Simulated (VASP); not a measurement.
# BeB12 (Fm-3m) in VASP: relaxation of cell and atoms with PBE

Aim: the relaxation of cell and atoms of BeB12 with PBE.

Program: VASP 6.6.1. These are calculated values, not measurements. Logs are shortened: lines on timing, memory, paths and dates and some standing lists are left out, and cuts for length are marked.

### Step 1. The cell of the first run

It takes space group Fm-3m (No. 225, cubic). The conventional cell has a = 7.144 Å, b = 7.144 Å, c = 7.144 Å, α = 90.00°, β = 90.00°, γ = 90.00°. Within 3.5 Å of Be (site symmetry m-3m) lie 24 B at 2.66 Å. B (site symmetry mm2) has 5 B at 1.65 to 1.70 Å within 2.2 Å.

The cell was generated, and may not be a known phase.

### Step 2. Relaxation of cell and atoms, PBE

Input file INCAR:

```
PREC     = Accurate       # precision mode
ENCUT    = 600            # plane-wave cutoff, eV
EDIFF    = 1E-7           # SCF threshold, eV
ISMEAR   = 0              # smearing method
SIGMA    = 0.1            # smearing width, eV
LREAL    = False          # projectors in reciprocal space
LASPH    = True           # aspherical terms in the spheres
NELM     = 120            # most SCF steps
ALGO     = Normal         # electronic algorithm
ISIF     = 3              # what is computed and relaxed
LWAVE    = False          # write WAVECAR
LCHARG   = False          # write CHGCAR
GGA      = PE             # functional
IBRION   = 2              # ionic algorithm
NSW      = 90             # ionic steps
EDIFFG   = -0.04          # ionic threshold
GGA_COMPAT= False        
NELMIN   = 4
```

Input file KPOINTS:

```
regular mesh
0
Gamma
  4 4 4
```

Input file POSCAR:

```
BeB12
1.0
    0.0000000000      3.5720697000      3.5720697000
    3.5720697000      0.0000000000      3.5720697000
    3.5720697000      3.5720697000      0.0000000000
Be B
1 12
Direct
    0.0000000000      0.0000000000      0.0000000000
    0.8370000100      0.5000000000      0.5000000000
    0.8370000100      0.5000000000      0.1629999900
    0.5000000000      0.8370000100      0.1629999900
    0.5000000000      0.8370000100      0.5000000000
    0.1629999900      0.5000000000      0.5000000000
    0.5000000000      0.1629999900      0.5000000000
    0.5000000000      0.1629999900      0.8370000100
    0.1629999900      0.5000000000      0.8370000100
    0.1629999900      0.8370000100      0.5000000000
    0.5000000000      0.5000000000      0.8370000100
    0.5000000000      0.5000000000      0.1629999900
    0.8370000100      0.1629999900      0.5000000000
```

Potentials or basis: VASP PAW PBE potentials, release 64 (Be, B).

On the command line:

```
cat potpaw_PBE.64/Be/POTCAR potpaw_PBE.64/B/POTCAR > POTCAR
mpirun -np 1 vasp_std > vasp.out
```

OUTCAR:

```text
PREC = Accurate
   ENCUT = 600
   EDIFF = 1E-7
   ISMEAR = 0
   LREAL = False
   LASPH = True
   NELM = 120
   ISIF = 3
   GGA = PE
   IBRION = 2
   NSW = 90
   EDIFFG = -0.04
   NELMIN = 4

 ion  position               nearest neighbor table
   1  0.000  0.000  0.000-
   2  0.837  0.500  0.500-   6 1.65   5 1.70   3 1.70  11 1.70  13 1.70
   3  0.837  0.500  0.163-   9 1.65   4 1.70   2 1.70  12 1.70  13 1.70
   4  0.500  0.837  0.163-   8 1.65   5 1.70   3 1.70  10 1.70  12 1.70
   5  0.500  0.837  0.500-   7 1.65   4 1.70   2 1.70  10 1.70  11 1.70
   6  0.163  0.500  0.500-   2 1.65   7 1.70   9 1.70  10 1.70  12 1.70
   7  0.500  0.163  0.500-   5 1.65   6 1.70   8 1.70  12 1.70  13 1.70
   8  0.500  0.163  0.837-   4 1.65   7 1.70   9 1.70  11 1.70  13 1.70
   9  0.163  0.500  0.837-   3 1.65   6 1.70   8 1.70  10 1.70  11 1.70
  10  0.163  0.837  0.500-  13 1.65   5 1.70   6 1.70   9 1.70   4 1.70
  11  0.500  0.500  0.837-  12 1.65   5 1.70   8 1.70   9 1.70   2 1.70
  12  0.500  0.500  0.163-  11 1.65   4 1.70   6 1.70   7 1.70   3 1.70
  13  0.837  0.163  0.500-  10 1.65   3 1.70   7 1.70   8 1.70   2 1.70

  LATTYP: Found a face centered cubic cell.
 ALAT       =     7.1441394000

  Lattice vectors:

 A1 = (   0.0000000000,   3.5720697000,   3.5720697000)
 A2 = (   3.5720697000,   0.0000000000,   3.5720697000)
 A3 = (   3.5720697000,   3.5720697000,   0.0000000000)

Analysis of symmetry for initial positions (statically):
=====================================================================
 Subroutine PRICEL returns:
 Original cell was already a primitive cell.

 Routine SETGRP: Setting up the symmetry group for a
 face centered cubic supercell.

 Subroutine GETGRP returns: Found 48 space group operations
 (whereof 48 operations were pure point group operations)
 out of a pool of 48 trial point group operations.

The static configuration has the point symmetry O_h .

Analysis of symmetry for dynamics (positions and initial velocities):
=====================================================================
 Subroutine PRICEL returns:
 Original cell was already a primitive cell.

 Routine SETGRP: Setting up the symmetry group for a
 face centered cubic supercell.

 Subroutine GETGRP returns: Found 48 space group operations
 (whereof 48 operations were pure point group operations)
 out of a pool of 48 trial point group operations.

The dynamic configuration has the point symmetry O_h .

 Subroutine INISYM returns: Found 48 space group operations
 (whereof 48 operations are pure point group operations),
 and found     1 'primitive' translations

----------------------------------------------------------------------------------------

                                     Primitive cell

  volume of cell :      91.1569

  direct lattice vectors                    reciprocal lattice vectors
     0.000000000  3.572069700  3.572069700    -0.139974872  0.139974872  0.139974872
     3.572069700  0.000000000  3.572069700     0.139974872 -0.139974872  0.139974872
     3.572069700  3.572069700  0.000000000     0.139974872  0.139974872 -0.139974872

  length of vectors
     5.051669415  5.051669415  5.051669415     0.242443591  0.242443591  0.242443591

  position of ions in fractional coordinates (direct lattice)
     0.000000000  0.000000000  0.000000000
     0.837000010  0.500000000  0.500000000
     0.837000010  0.500000000  0.162999990
     0.500000000  0.837000010  0.162999990
     0.500000000  0.837000010  0.500000000
     0.162999990  0.500000000  0.500000000
     0.500000000  0.162999990  0.500000000
     0.500000000  0.162999990  0.837000010
     0.162999990  0.500000000  0.837000010
     0.162999990  0.837000010  0.500000000
     0.500000000  0.500000000  0.837000010
     0.500000000  0.500000000  0.162999990
     0.837000010  0.162999990  0.500000000

  ion indices of the primitive-cell ions
   primitive index   ion index
                 1           1
                 2           2
                 3           3
                 4           4
                 5           5
                 6           6
                 7           7
                 8           8
                 9           9
                10          10
                11          11
                12          12
                13          13

----------------------------------------------------------------------------------------

 KPOINTS: regular mesh

Automatic generation of k-mesh.
 Grid dimensions read from file:
 generate k-points for:    4    4    4

 Generating k-lattice:

  Cartesian coordinates                     Fractional coordinates (reciprocal lattice)
    -0.034993718  0.034993718  0.034993718     0.250000000  0.000000000  0.000000000
     0.034993718 -0.034993718  0.034993718     0.000000000  0.250000000  0.000000000
     0.034993718  0.034993718 -0.034993718     0.000000000  0.000000000  0.250000000

  Length of vectors
     0.060610898  0.060610898  0.060610898

  Shift w.r.t. Gamma in fractional coordinates (k-lattice)
     0.000000000  0.000000000  0.000000000

 Subroutine IBZKPT returns following result:
 ===========================================

 Found      8 irreducible k-points:

 Following reciprocal coordinates:
            Coordinates               Weight
  0.000000  0.000000  0.000000      1.000000
  0.250000  0.000000  0.000000      8.000000
  0.500000  0.000000  0.000000      4.000000
  0.250000  0.250000  0.000000      6.000000
  0.500000  0.250000  0.000000     24.000000
 -0.250000  0.250000  0.000000     12.000000
  0.500000  0.500000  0.000000      3.000000
 -0.250000  0.500000  0.250000      6.000000
   k-points           NKPTS =      8   k-points in BZ     NKDIM =      8   number of bands    NBANDS=     26
   number of dos      NEDOS =    301   number of ions     NIONS =     13
   total plane-waves  NPLWV =  64000
   dimension x,y,z NGX =    40 NGY =   40 NGZ =   40
   dimension x,y,z NGXF=    80 NGYF=   80 NGZF=   80
   ions per type =               1  12
   NGX,Y,Z   is equivalent  to a cutoff of  13.16, 13.16, 13.16 a.u.
   NGXF,Y,Z  is equivalent  to a cutoff of  26.33, 26.33, 26.33 a.u.
 SYSTEM =  unknown system
   PREC   = accura    normal or accurate (medium, high low for compatibility)
   ISTART =      0    job   : 0-new  1-cont  2-samecut
   ICHARG =      2    charge: 1-file 2-atom 10-const
   ISPIN  =      1    spin polarized calculation?
   LNONCOLLINEAR =      F non collinear calculations
   LSORBIT =      F    spin-orbit coupling
   LASPH  =      T    aspherical Exc in radial PAW
   ENCUT  =  600.0 eV  44.10 Ry    6.64 a.u.  10.09 10.09 10.09*2*pi/ulx,y,z
   NELM   =    120;   NELMIN=  4; NELMDL= -5     # of ELM steps
   EDIFF  = 0.1E-06   stopping-criterion for ELM
   LREAL  =      F    real-space projection
   EDIFFG = -.4E-01   stopping-criterion for IOM
   NSW    =     90    number of steps for IOM
   IBRION =      2    ionic relax: 0-MD 1-quasi-New 2-CG
   NFREE  =      1    steps in history (QN), initial steepest desc. (CG)
   ISIF   =      3    stress and relaxation
   ISYM   =      2    0-nonsym 1-usesym 2-fastsym
   POTIM  = 0.5000    time-step for ionic-motion
   TEBEG  =    0.0;   TEEND  =   0.0 temperature during run
   PSTRESS=    0.0 pullay stress
   NELECT =      38.0000    total number of electrons
   NUPDOWN=      -1.0000    fix difference up-down
   EMIN   =  10.00;   EMAX   =-10.00  energy-range for DOS
   EFERMI =   0.00;   METHOD = LEGACY
   ISMEAR =     0;   SIGMA  =   0.10  broadening in eV -4-tet -1-fermi 0-gaus
   EFERMI_NEDOS =   21; number of points for ismear=-14 and -15
   IALGO  =     38    algorithm
   IMIX   =      4    mixing-type and parameters
     AMIX     =   0.40;   BMIX     =  1.00
     AMIX_MAG =   1.60;   BMIX_MAG =  1.00
  volume/ion in A,a.u.               =       7.01        47.32
  Fermi-wavevector in a.u.,A,eV,Ry     =   1.222943  2.311027 20.348721  1.495589
  Thomas-Fermi vector in A             =   2.358071
   LORBIT       =      0    0 simple, 1 ext, 2 COOP (PROOUT), +10 PAW based schemes
   GGA     = PE    functional components
   LHFCALC =     F    Hartree Fock is set to
   AEXX    =    0.0000 exact exchange contribution
   IVDW    =     0    specifies the selected vdW correction
   LEPSILON=     F    determine dielectric tensor
   LRPA    =     F    only Hartree local field effects (RPA)
 conjugate gradient relaxation of ions
 non-spin polarized calculation
 Gauss-broadening in eV      SIGMA  =   0.10
  energy-cutoff  :      600.00
  volume of cell :       91.16
 maximum number of plane-waves:      3071
   NGX = 21   NGY = 21   NGZ = 21

--------------------------------------- Ionic step        1  -------------------------------------------

 number of electron      38.0000000 magnetization

 Free energy of the ion-electron system (eV)
  ---------------------------------------------------
  ext. energy  EPLUGINS =         0.00000000
  ---------------------------------------------------
  free energy    TOTEN  =       -80.41103807 eV

  energy without entropy =      -80.41102140  energy(sigma->0) =      -80.41102974

------------------------ aborting loop because EDIFF is reached ----------------------------------------

  FORCE on cell =-STRESS in cart. coord.  units (eV):
  Direction    XX          YY          ZZ          XY          YZ          ZX
  --------------------------------------------------------------------------------------
  -------------------------------------------------------------------------------------
  Total       13.3631882     13.3631882     13.3631882      0.0000000     -0.0000000      0.0000000
  in kB      234.8718110    234.8718110    234.8718110      0.0000000     -0.0000000      0.0000000
  external PRESSURE =     234.8718110 kB  Pullay stress =       0.0000000 kB
[... 173 lines left out ...]
  energy  without entropy=      -81.0162482231  energy(sigma->0) =      -81.01639179

--------------------------------------- Ionic step        5  -------------------------------------------

 number of electron      38.0000000 magnetization

 Free energy of the ion-electron system (eV)
  ---------------------------------------------------
  ext. energy  EPLUGINS =         0.00000000
  ---------------------------------------------------
  free energy    TOTEN  =       -81.05166730 eV

  energy without entropy =      -81.05148052  energy(sigma->0) =      -81.05157391

 E-fermi :   5.4046     XC(G=0): -11.2927

 val. band max:        5.2344960162   @ k =   0.0000   0.0000   0.0000
 cond. band min:       5.5559738662   @ k =   0.0000   0.0000   0.0000
 fundamental gap:      0.3214778500
 Fermi energy:         5.4045975429

 k-point     1 :       0.0000    0.0000    0.0000
  band No.  band energies     occupation
      1      -9.4440      2.00000
      2      -4.2168      2.00000
      3      -4.2168      2.00000
      4      -4.2168      2.00000
      5      -2.3806      2.00000
      6      -2.3688      2.00000
[... 261 lines left out ...]
  FREE ENERGIE OF THE ION-ELECTRON SYSTEM (eV)
  ---------------------------------------------------
  free  energy   TOTEN  =       -81.0516673016 eV

  energy  without entropy=      -81.0514805156  energy(sigma->0) =      -81.05157391

 reached required accuracy - stopping structural energy minimisation
```

Run time: 2.2 min. Hardware: 1 thread of Intel Xeon 8481C, shared host; peak memory 0.24 GiB.

Results:

- Free energy: -81.0517 eV
- Relaxed volume: 7.72 Å³/atom
- Relaxed cell: a = 5.216 Å, b = 5.216 Å, c = 5.216 Å, α = 60.00°, β = 60.00°, γ = 60.00°
- Space group after relaxing (to 0.1 Å): Fm-3m (No. 225)
- Energy gained by relaxing: 49.3 meV/atom
- Ionic steps: 5
- Pressure after relaxing: -0.2 GPa
- Largest force after relaxing: 0.009 eV/Å
- Band gap on the k mesh: 0.32 eV

Forces in eV/Å, atoms in the order of the input:
```
Be   0.000  0.000  0.000
B    0.000 -0.007 -0.007
B    0.007  0.000 -0.007
B    0.000  0.007 -0.007
B   -0.007  0.000 -0.007
B    0.000  0.007  0.007
B    0.007  0.000  0.007
B    0.000 -0.007  0.007
B   -0.007  0.000  0.007
B   -0.007  0.007  0.000
B   -0.007 -0.007  0.000
B    0.007  0.007  0.000
B    0.007 -0.007  0.000
```

Step by step:
```
step  energy change (eV)  largest force (eV/Å)  pressure (GPa)  volume (Å³)
   1              0.0000                0.5577           23.49        91.16
   2             -0.3471                1.0042           -9.61       105.40
   3             -0.6072                0.4924            1.70        99.36
   4             -0.6055                0.4495           -1.99       101.41
   5             -0.6406                0.0093           -0.22       100.35
```

Final structure:
```cif
data_structure
_symmetry_space_group_name_H-M 'P 1'
_symmetry_Int_Tables_number 1
_cell_length_a 5.2160
_cell_length_b 5.2160
_cell_length_c 5.2160
_cell_angle_alpha 60.000
_cell_angle_beta 60.000
_cell_angle_gamma 60.000
_cell_volume 100.35
loop_
_atom_site_label
_atom_site_type_symbol
_atom_site_fract_x
_atom_site_fract_y
_atom_site_fract_z
_atom_site_occupancy
Be1 Be 0.00000 0.00000 0.00000 1
B1 B 0.83835 0.50000 0.50000 1
B2 B 0.83835 0.50000 0.16165 1
B3 B 0.50000 0.83835 0.16165 1
B4 B 0.50000 0.83835 0.50000 1
B5 B 0.16165 0.50000 0.50000 1
B6 B 0.50000 0.16165 0.50000 1
B7 B 0.50000 0.16165 0.83835 1
B8 B 0.16165 0.50000 0.83835 1
B9 B 0.16165 0.83835 0.50000 1
B10 B 0.50000 0.50000 0.83835 1
B11 B 0.50000 0.50000 0.16165 1
B12 B 0.83835 0.16165 0.50000 1
```

Levels at points of the mesh, in eV from the valence-band top:
```csv
k point,band 15,band 16,band 17,band 18,band 19,band 20,band 21,band 22,band 23,band 24
"(0.00, 0.00, 0.00)",-0.54,-0.54,-0.54,0.00,0.00,0.32,4.09,4.09,4.09,4.76
"(0.50, 0.00, 0.00)",-3.11,-0.90,-0.90,-0.50,-0.50,2.09,2.09,3.16,3.87,4.08
"(0.50, 0.50, 0.00)",-2.98,-1.77,-1.77,-1.11,-1.01,0.63,0.63,1.92,5.00,5.01
```
